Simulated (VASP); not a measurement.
# Te (Fd-3m) in VASP: notebook

The runs below take Te through single point, with r2SCAN.

All numbers are computed with VASP 6.6.1; they aren't measurements. Logs are shortened: lines on timing, memory, paths and dates and some standing lists are left out, and cuts for length are marked.

## Step 1: The cell of the first run

Symmetry: Fd-3m, No. 227, cubic system. Conventional cell: a = 7.145 Å, b = 7.145 Å, c = 7.145 Å, α = 90.00°, β = 90.00°, γ = 90.00°. Te (site symmetry -43m) has 4 Te at 3.09 Å within 4.1 Å.

This isn't the form of Te at room conditions, which is trigonal, of chains.

## Step 2: Single point, r2SCAN

POSCAR reads:

```
Te
1.0
    0.0000000000      3.5723885672      3.5723885672
    3.5723885672      0.0000000000      3.5723885672
    3.5723885672      3.5723885672      0.0000000000
Te
2
Direct
    0.1250000000      0.1250000000      0.1250000000
    0.8750000000      0.8750000000      0.8750000000
```

INCAR.step1 reads:

```
  ALGO = Normal
  EDIFF = 1E-4
  ENCUT = 520
  GGA = PE
  ISMEAR = -1
  LASPH = T
  LCHARG = F
  LREAL = F
  LWAVE = T
  NBANDS = 13
  NELM = 80
  PREC = Accurate
  SIGMA = 0.1
```

INCAR.step2 reads:

```
  ALGO = Normal
  EDIFF = 1E-6
  ENCUT = 520
  ISIF = 2
  ISMEAR = -1
  ISTART = 1
  LASPH = T
  LCHARG = T
  LELF = T
  LMIXTAU = T
  LREAL = F
  LVHAR = T
  LWAVE = F
  METAGGA = R2SCAN
  NBANDS = 13
  NELM = 80
  PREC = Accurate
  SIGMA = 0.1
```

KPOINTS reads:

```
k-points
0
Gamma
  8 8 8
```

Potentials or basis: VASP PAW PBE potentials, release 64 (Te).

On the command line:

```sh
$ cat potpaw_PBE.64/Te/POTCAR > POTCAR
$ cp INCAR.step1 INCAR
$ mpirun -np 1 vasp_std > vasp.out
$ cp INCAR.step2 INCAR
$ mpirun -np 1 vasp_std > vasp.out
```

OUTCAR:

```text
EDIFF = 1E-6
   ENCUT = 520
   ISIF = 2
   ISMEAR = -1
   ISTART = 1
   LASPH = T
   LREAL = F
   METAGGA = R2SCAN
   NELM = 80
   PREC = Accurate

 ion  position               nearest neighbor table
   1  0.125  0.125  0.125-   2 3.09   2 3.09   2 3.09   2 3.09
   2  0.875  0.875  0.875-   1 3.09   1 3.09   1 3.09   1 3.09

  LATTYP: Found a face centered cubic cell.
 ALAT       =     7.1447771344

  Lattice vectors:

 A1 = (   0.0000000000,   3.5723885672,   3.5723885672)
 A2 = (   3.5723885672,   0.0000000000,   3.5723885672)
 A3 = (   3.5723885672,   3.5723885672,   0.0000000000)

Analysis of symmetry for initial positions (statically):
=====================================================================
 Subroutine PRICEL returns:
 Original cell was already a primitive cell.

 Routine SETGRP: Setting up the symmetry group for a
 face centered cubic supercell.

 Subroutine GETGRP returns: Found 48 space group operations
 (whereof 12 operations were pure point group operations)
 out of a pool of 48 trial point group operations.

The static configuration has the point symmetry D_3d.
 The point group associated with its full space group is O_h .

Analysis of symmetry for dynamics (positions and initial velocities):
=====================================================================
 Subroutine PRICEL returns:
 Original cell was already a primitive cell.

 Routine SETGRP: Setting up the symmetry group for a
 face centered cubic supercell.

 Subroutine GETGRP returns: Found 48 space group operations
 (whereof 12 operations were pure point group operations)
 out of a pool of 48 trial point group operations.

The dynamic configuration has the point symmetry D_3d.
 The point group associated with its full space group is O_h .

 Subroutine INISYM returns: Found 48 space group operations
 (whereof 12 operations are pure point group operations),
 and found     1 'primitive' translations

----------------------------------------------------------------------------------------

                                     Primitive cell

  volume of cell :      91.1814

  direct lattice vectors                    reciprocal lattice vectors
     0.000000000  3.572388567  3.572388567    -0.139962378  0.139962378  0.139962378
     3.572388567  0.000000000  3.572388567     0.139962378 -0.139962378  0.139962378
     3.572388567  3.572388567  0.000000000     0.139962378  0.139962378 -0.139962378

  length of vectors
     5.052120362  5.052120362  5.052120362     0.242421950  0.242421950  0.242421950

  position of ions in fractional coordinates (direct lattice)
     0.125000000  0.125000000  0.125000000
     0.875000000  0.875000000  0.875000000

  ion indices of the primitive-cell ions
   primitive index   ion index
                 1           1
                 2           2

----------------------------------------------------------------------------------------

 KPOINTS: k-points

Automatic generation of k-mesh.
 Grid dimensions read from file:
 generate k-points for:    8    8    8

 Generating k-lattice:

  Cartesian coordinates                     Fractional coordinates (reciprocal lattice)
    -0.017495297  0.017495297  0.017495297     0.125000000  0.000000000  0.000000000
     0.017495297 -0.017495297  0.017495297     0.000000000  0.125000000  0.000000000
     0.017495297  0.017495297 -0.017495297     0.000000000  0.000000000  0.125000000

  Length of vectors
     0.030302744  0.030302744  0.030302744

  Shift w.r.t. Gamma in fractional coordinates (k-lattice)
     0.000000000  0.000000000  0.000000000

 Subroutine IBZKPT returns following result:
 ===========================================

 Found     29 irreducible k-points:

 Following reciprocal coordinates:
            Coordinates               Weight
  0.000000  0.000000  0.000000      1.000000
  0.125000  0.000000  0.000000      8.000000
  0.250000  0.000000  0.000000      8.000000
  0.375000  0.000000  0.000000      8.000000
  0.500000  0.000000  0.000000      4.000000
  0.125000  0.125000  0.000000      6.000000
[... 16 lines left out ...]
  0.500000  0.250000  0.125000     48.000000
 -0.375000  0.250000  0.125000     24.000000
 [... further k-points ...]
   k-points           NKPTS =     29   k-points in BZ     NKDIM =     29   number of bands    NBANDS=     13
   number of dos      NEDOS =    301   number of ions     NIONS =      2
   total plane-waves  NPLWV =  64000
   dimension x,y,z NGX =    40 NGY =   40 NGZ =   40
   dimension x,y,z NGXF=    80 NGYF=   80 NGZF=   80
   ions per type =               2
   NGX,Y,Z   is equivalent  to a cutoff of  13.16, 13.16, 13.16 a.u.
   NGXF,Y,Z  is equivalent  to a cutoff of  26.32, 26.32, 26.32 a.u.
 SYSTEM =  unknown system
   PREC   = accura    normal or accurate (medium, high low for compatibility)
   ISTART =      1    job   : 0-new  1-cont  2-samecut
   ICHARG =      0    charge: 1-file 2-atom 10-const
   ISPIN  =      1    spin polarized calculation?
[... 27 lines left out ...]
  Fermi-wavevector in a.u.,A,eV,Ry     =   0.832722  1.573616  9.434626  0.693425
  Thomas-Fermi vector in A             =   1.945825
   LORBIT       =      0    0 simple, 1 ext, 2 COOP (PROOUT), +10 PAW based schemes
   METAGGA = R2SCAN    functional components
   LHFCALC =     F    Hartree Fock is set to
   AEXX    =    0.0000 exact exchange contribution
   IVDW    =     0    specifies the selected vdW correction
   LEPSILON=     F    determine dielectric tensor
   LRPA    =     F    only Hartree local field effects (RPA)
 non-spin polarized calculation
  energy-cutoff  :      520.00
  volume of cell :       91.18
 maximum number of plane-waves:      2477
 NGX is ok and might be reduce to    40

 number of electron      12.0000000 magnetization

 Free energy of the ion-electron system (eV)
  ---------------------------------------------------
  ext. energy  EPLUGINS =         0.00000000
  ---------------------------------------------------
  free energy    TOTEN  =       -49.79568595 eV

  energy without entropy =      -49.73055111  energy(sigma->0) =      -49.76311853

 E-fermi :   3.2741     XC(G=0):  -8.0529

 val. band max:        3.2644534640   @ k =  -0.3750   0.2500   0.0000
 cond. band min:       3.3105584391   @ k =   0.5000   0.1250   0.0000
 fundamental gap:      0.0461049751
 Fermi energy:         3.2740708395

 k-point     1 :       0.0000    0.0000    0.0000
  band No.  band energies     occupation
      1     -10.3218      2.00000
      2      -5.5913      2.00000
      3       0.0452      2.00000
      4       0.0452      2.00000
      5       0.0452      2.00000
      6       2.5249      1.99888
      7       2.5249      1.99888
      8       2.5249      1.99888
      9       7.2132      0.00000
     10       9.5955      0.00000
     11       9.5955      0.00000
     12      11.0975      0.00000
     13      11.0975      0.00000

 k-point     2 :       0.1250    0.0000    0.0000
  band No.  band energies     occupation
      1     -10.2314      2.00000
      2      -5.8417      2.00000
      3      -0.0754      2.00000
      4      -0.0754      2.00000
      5       0.0229      2.00000
      6       2.7108      1.99287
      7       2.7108      1.99287
      8       2.7402      1.99044
      9       7.6095      0.00000
     10       9.2781      0.00000
     11       9.2781      0.00000
     12      10.7578      0.00000
     13      11.8291      0.00000

 k-point     3 :       0.2500    0.0000    0.0000
  band No.  band energies     occupation
      1      -9.9782      2.00000
      2      -6.4394      2.00000
      3      -0.3147      2.00000
      4      -0.3147      2.00000
      5      -0.1059      2.00000
      6       3.0950      1.71412
      7       3.0950      1.71411
      8       3.4381      0.32487
      9       8.3618      0.00000
     10       9.0899      0.00000
     11       9.0899      0.00000
     12      10.5103      0.00000
     13      13.1447      0.00000
[... 305 lines left out ...]
 k-point    23 :       0.5000    0.2500    0.1250
  band No.  band energies     occupation
      1      -9.4000      2.00000
      2      -7.4339      2.00000
      3      -1.3213      2.00000
      4      -0.7951      2.00000
      5       0.9773      2.00000
      6       2.8797      1.96199
      7       4.0874      0.00059
      8       4.4599      0.00001
      9       8.4907      0.00000
     10       8.7317      0.00000
     11      10.1535      0.00000
     12      11.1804      0.00000
     13      12.3283      0.00000

 k-point    24 :      -0.3750    0.2500    0.1250
  band No.  band energies     occupation
      1      -9.1914      2.00000
      2      -7.7244      2.00000
      3      -1.4326      2.00000
      4      -0.8751      2.00000
      5       1.0036      2.00000
      6       3.1584      1.52131
      7       4.1243      0.00041
      8       4.6902      0.00000
      9       8.1814      0.00000
     10       9.1085      0.00000
     11      10.0655      0.00000
     12      10.8425      0.00000
     13      12.2891      0.00000

 [... further k-points ...]

------------------------ aborting loop because EDIFF is reached ----------------------------------------

  FORCE on cell =-STRESS in cart. coord.  units (eV):
  Direction    XX          YY          ZZ          XY          YZ          ZX
  --------------------------------------------------------------------------------------
  -------------------------------------------------------------------------------------
  Total        0.0008865      0.0008865      0.0008865      0.0000000     -0.0000000      0.0000000
  in kB        0.0155774      0.0155774      0.0155774      0.0000000     -0.0000000      0.0000000
  external PRESSURE =       0.0155774 kB  Pullay stress =       0.0000000 kB

 VOLUME and BASIS-vectors are now :
 -----------------------------------------------------------------------------
  energy-cutoff  :      520.00
  volume of cell :       91.18
      direct lattice vectors                 reciprocal lattice vectors
     0.000000000  3.572388567  3.572388567    -0.139962378  0.139962378  0.139962378
     3.572388567  0.000000000  3.572388567     0.139962378 -0.139962378  0.139962378
     3.572388567  3.572388567  0.000000000     0.139962378  0.139962378 -0.139962378

 POSITION                                       TOTAL-FORCE (eV/Angst)
 -----------------------------------------------------------------------------------
      0.89310      0.89310      0.89310        -0.000000     -0.000000      0.000000
      6.25168      6.25168      6.25168         0.000000      0.000000     -0.000000
 -----------------------------------------------------------------------------------
    total drift:                                0.000000      0.000000     -0.000000

  FREE ENERGIE OF THE ION-ELECTRON SYSTEM (eV)
  ---------------------------------------------------
  free  energy   TOTEN  =       -49.7956859505 eV

  energy  without entropy=      -49.7305511086  energy(sigma->0) =      -49.76311853
```

It took 1.8 min on 1 thread of Intel Xeon Platinum 8259CL at 2.50GHz (Skylake/Cascade Lake), shared host; peak memory 0.26 GiB.

Results:

```
Free energy            : -49.7957 eV
Pressure               : 0.0 GPa
Band gap on the k mesh : zero (bands 6 and 7 overlap by 0.99 eV)
```

Levels at points of the mesh, in eV from the Fermi level:
```
           k point  band 3  band 4  band 5  band 6  band 7  band 8  band 9  band 10
(0.00, 0.00, 0.00)   -3.23   -3.23   -3.23   -0.75   -0.75   -0.75    3.94     6.32
(0.50, 0.00, 0.00)   -3.85   -3.85   -3.62    0.24    0.24    1.66    5.78     5.85
(0.50, 0.50, 0.00)   -4.52   -4.52   -1.67   -1.67    2.03    2.03    5.39     5.39
```

Caveat: the PAW data sets were made with another functional, which shifts forces and pressure a little; spin-orbit coupling is left out, which moves the levels of the heavy elements.

## Step 3: Single point, r2SCAN (41.94 Å³/atom)

This run uses another cell than the first one, of 41.94 Å³/atom.

POSCAR reads:

```
Te
1.0
    0.0000000000      3.4744652033      3.4744652033
    3.4744652033      0.0000000000      3.4744652033
    3.4744652033      3.4744652033      0.0000000000
Te
2
Direct
    0.1250000000      0.1250000000      0.1250000000
    0.8750000000      0.8750000000      0.8750000000
```

INCAR.step1 reads:

```
PREC = Accurate ; ENCUT = 520
ISMEAR = -1 ; SIGMA = 0.1
LREAL = False ; LASPH = True
NELM = 100 ; NBANDS = 13
GGA = PE ; ALGO = Normal
EDIFF = 1E-4 ; LWAVE = True
LCHARG = False
```

INCAR.step2 reads:

```
PREC = Accurate ; ENCUT = 520
EDIFF = 1E-7 ; ISMEAR = -1
SIGMA = 0.1 ; LREAL = False
LASPH = True ; NELM = 100
ALGO = Normal ; ISIF = 2
LWAVE = False ; LCHARG = False
METAGGA = R2SCAN ; LMIXTAU = True
NBANDS = 13 ; ISTART = 1
```

KPOINTS reads:

```
Automatic mesh
0
Gamma
  9 9 9
```

Potentials or basis: VASP PAW PBE potentials, release 64 (Te).

On the command line:

```sh
$ cat potpaw_PBE.64/Te/POTCAR > POTCAR
$ cp INCAR.step1 INCAR
$ mpirun -np 1 vasp_std > vasp.out
$ cp INCAR.step2 INCAR
$ mpirun -np 1 vasp_std > vasp.out
```

It took 100 s on 1 thread of Intel Xeon 8481C, shared host; peak memory 0.26 GiB.

Results (log left out):

| Item | Value |
| --- | --- |
| Free energy | -49.7334 eV |
| Pressure | 2.9 GPa |
| Band gap on the k mesh | zero (bands 6 and 7 overlap by 1.07 eV) |

Levels at points of the mesh, in eV from the Fermi level:
```tsv
k point	band 3	band 4	band 5	band 6	band 7	band 8	band 9	band 10
(0.00, 0.00, 0.00)	-3.49	-3.49	-3.49	-0.87	-0.87	-0.87	3.90	6.22
```

Caveat: the PAW data sets were made with another functional, which shifts forces and pressure a little; spin-orbit coupling is left out, which moves the levels of the heavy elements.

## Step 4: Single point, r2SCAN (45.59 Å³/atom)

POSCAR reads:

```
Te
1.0
    0.0000000000      3.5723885672      3.5723885672
    3.5723885672      0.0000000000      3.5723885672
    3.5723885672      3.5723885672      0.0000000000
Te
2
Direct
    0.1250000000      0.1250000000      0.1250000000
    0.8750000000      0.8750000000      0.8750000000
```

INCAR.step1 reads:

```
SYSTEM = Te
ALGO = Normal ; EDIFF = 1E-4
ENCUT = 520 ; GGA = PE
ISMEAR = -1 ; LASPH = .TRUE.
LCHARG = .FALSE. ; LREAL = .FALSE.
LWAVE = .TRUE. ; NBANDS = 13
NELM = 60 ; PREC = Accurate
SIGMA = 0.1
```

INCAR.step2 reads:

```
SYSTEM = Te
ALGO = Normal ; EDIFF = 1E-6
ENCUT = 520 ; ISIF = 2
ISMEAR = -1 ; ISTART = 1
LASPH = .TRUE. ; LCHARG = .FALSE.
LMIXTAU = .TRUE. ; LREAL = .FALSE.
LWAVE = .FALSE. ; METAGGA = R2SCAN
NBANDS = 13 ; NELM = 60
PREC = Accurate ; SIGMA = 0.1
```

KPOINTS reads:

```
k-points
0
G
  9 9 9
  0 0 0
```

On the command line:

```sh
$ cat potpaw_PBE.64/Te/POTCAR > POTCAR
$ cp INCAR.step1 INCAR
$ mpirun -np 1 vasp_std > vasp.out
$ cp INCAR.step2 INCAR
$ mpirun -np 1 vasp_std > vasp.out
```

Run time: 1.9 min. Hardware: 1 thread of Intel Xeon 8481C, shared host; peak memory 0.26 GiB.

It converged, with:

```yaml
Free_energy: -49.7951 eV
Pressure: 0.0 GPa
Band_gap_on_the_k_mesh: zero (bands 6 and 7 overlap by 0.97 eV)
```

Levels at points of the mesh, in eV from the Fermi level:
```csv
k point,band 4,band 5,band 6,band 7,band 8,band 9
"(0.00, 0.00, 0.00)",-3.22,-3.22,-0.74,-0.74,-0.74,3.95
```

Caveat: the PAW data sets were made with another functional, which shifts forces and pressure a little; spin-orbit coupling is left out, which moves the levels of the heavy elements.

## Step 5: Single point, r2SCAN (49.24 Å³/atom)

This run uses another cell than the first one, of 49.24 Å³/atom.

POSCAR reads:

```
Te
1.0
    0.0000000000      3.6652191132      3.6652191132
    3.6652191132      0.0000000000      3.6652191132
    3.6652191132      3.6652191132      0.0000000000
Te
2
Direct
    0.1250000000      0.1250000000      0.1250000000
    0.8750000000      0.8750000000      0.8750000000
```

INCAR.step1 reads:

```
PREC = Accurate
ENCUT = 520
ISMEAR = -1
SIGMA = 0.1
LREAL = F
LASPH = T
NELM = 60
NBANDS = 13
GGA = PE
ALGO = Normal
EDIFF = 1E-4
LWAVE = T
LCHARG = F
```

INCAR.step2 reads:

```
PREC = Accurate
ENCUT = 520
EDIFF = 1E-6
ISMEAR = -1
SIGMA = 0.1
LREAL = F
LASPH = T
NELM = 60
ALGO = Normal
ISIF = 2
LWAVE = F
LCHARG = F
METAGGA = R2SCAN
LMIXTAU = T
NBANDS = 13
ISTART = 1
```

KPOINTS reads:

```
regular mesh
0
Gamma
  9 9 9
```

On the command line:

```sh
$ cat potpaw_PBE.64/Te/POTCAR > POTCAR
$ cp INCAR.step1 INCAR
$ mpirun -np 1 vasp_std > vasp.out
$ cp INCAR.step2 INCAR
$ mpirun -np 1 vasp_std > vasp.out
```

Wall time 87 s (1 thread of Intel Xeon 8481C, shared host); peak memory 0.26 GiB.

The run converged. Its results:

| Quantity | Value |
| --- | --- |
| Free energy | -49.7507 eV |
| Pressure | -1.9 GPa |
| Band gap on the k mesh | zero (bands 6 and 7 overlap by 0.88 eV) |

Levels at points of the mesh, in eV from the Fermi level:
| k point | band 2 | band 3 | band 4 | band 5 | band 6 | band 7 | band 8 | band 9 | band 10 | band 11 |
| --- | --- | --- | --- | --- | --- | --- | --- | --- | --- | --- |
| (0.00, 0.00, 0.00) | -9.05 | -2.97 | -2.97 | -2.97 | -0.63 | -0.63 | -0.63 | 4.00 | 6.43 | 6.43 |

Caveat: the PAW data sets were made with another functional, which shifts forces and pressure a little; spin-orbit coupling is left out, which moves the levels of the heavy elements.

## Step 6: Single point, r2SCAN

POSCAR reads:

```
Te
1.0
    0.0000000000      3.5723885672      3.5723885672
    3.5723885672      0.0000000000      3.5723885672
    3.5723885672      3.5723885672      0.0000000000
Te
2
Direct
    0.1250000000      0.1250000000      0.1250000000
    0.8750000000      0.8750000000      0.8750000000
```

INCAR.step1 reads:

```
PREC = Accurate ; ENCUT = 520
ISMEAR = -1 ; SIGMA = 0.1
LREAL = F ; LASPH = T
NELM = 60 ; NBANDS = 13
GGA = PE ; ALGO = Normal
EDIFF = 1E-4 ; LWAVE = T
LCHARG = F
```

INCAR.step2 reads:

```
PREC = Accurate ; ENCUT = 520
EDIFF = 1E-6 ; ISMEAR = -1
SIGMA = 0.1 ; LREAL = F
LASPH = T ; NELM = 60
ALGO = Normal ; ISIF = 2
LWAVE = F ; LCHARG = F
METAGGA = R2SCAN ; LMIXTAU = T
NBANDS = 13 ; ISTART = 1
```

KPOINTS reads:

```
regular mesh
0
Gamma
  13 13 13
```

Potentials or basis: VASP PAW PBE potentials, release 64 (Te).

On the command line:

```sh
$ cat potpaw_PBE.64/Te/POTCAR > POTCAR
$ cp INCAR.step1 INCAR
$ mpirun -np 1 vasp_std > vasp.out
$ cp INCAR.step2 INCAR
$ mpirun -np 1 vasp_std > vasp.out
```

It took 4.4 min on 1 thread of Intel Xeon 8481C, shared host; peak memory 0.3 GiB.

It converged, with:

| Property | Result |
| --- | --- |
| Free energy | -49.7958 eV |
| Pressure | 0.0 GPa |
| Band gap on the k mesh | zero (bands 6 and 7 overlap by 0.98 eV) |

Levels at points of the mesh, in eV from the Fermi level:
```tsv
k point	band 4	band 5	band 6	band 7	band 8	band 9
(0.00, 0.00, 0.00)	-3.22	-3.22	-0.74	-0.74	-0.74	3.95
```

Caveat: the PAW data sets were made with another functional, which shifts forces and pressure a little; spin-orbit coupling is left out, which moves the levels of the heavy elements.

## Step 7: Overview

```tsv
cell	k mesh	gap on the mesh (eV)	pressure (GPa)
a = 5.052 Å, angles 60.0°, 2 atoms	8 × 8 × 8	none	0.0
a = 4.914 Å, angles 60.0°, 2 atoms	9 × 9 × 9	none	2.9
a = 5.052 Å, angles 60.0°, 2 atoms	9 × 9 × 9	none	0.0
a = 5.183 Å, angles 60.0°, 2 atoms	9 × 9 × 9	none	-1.9
a = 5.052 Å, angles 60.0°, 2 atoms	13 × 13 × 13	none	0.0
```

Alike in all rows: task single point; level r2SCAN; potentials or basis VASP PAW PBE potentials, release 64 (Te); no spin polarisation; cutoff (eV) 520; smearing fermi-dirac 0.1 eV.

Caveats: the PAW data sets were made with another functional, which shifts forces and pressure a little; spin-orbit coupling is left out, which moves the levels of the heavy elements.

Absolute energies hang on the potentials; compare differences alone.

The gap in the log of VASP goes by the Fermi energy; the results here count the filled bands.